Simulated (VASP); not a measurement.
Here is a VASP 6.6.1 calculation.

Contents of INCAR:

```
PREC = Accurate
ENCUT = 500
EDIFF = 1E-6
ISMEAR = 0
SIGMA = 0.01
LREAL = F
LASPH = T
NELM = 120
ALGO = Normal
ISIF = 2
LWAVE = F
LCHARG = F
NBANDS = 16
GGA_COMPAT = F
```

Contents of KPOINTS:

```
Automatic mesh
0
Gamma
  10 10 10
```

File POSCAR:

```
GaAs
1.0
    0.0000000000      2.8012757719      2.8012757719
    2.8012757719      0.0000000000      2.8012757719
    2.8012757719      2.8012757719      0.0000000000
Ga As
1 1
Direct
    0.0000000000      0.0000000000      0.0000000000
    0.2500000000      0.2500000000      0.2500000000
```

Potentials or basis: VASP PAW LDA potentials, release 64 (Ga_d, As).

Launch:

```console
$ cat potpaw_LDA.64/Ga_d/POTCAR potpaw_LDA.64/As/POTCAR > POTCAR
$ mpirun -np 1 vasp_std > vasp.out
```

Question: Estimate the pressure.

Answer: 0.3 GPa.

Question: Predict the band gap on the k mesh.

Answer: 0.54 eV.

Caveat: semilocal functionals underestimate gaps, and a narrow one can read as zero. A k mesh can miss the band edges.

The LDA single point behind this (2 atoms in its input) took 25 s on one MPI rank of Intel Xeon 8481C. The host was shared with other jobs.
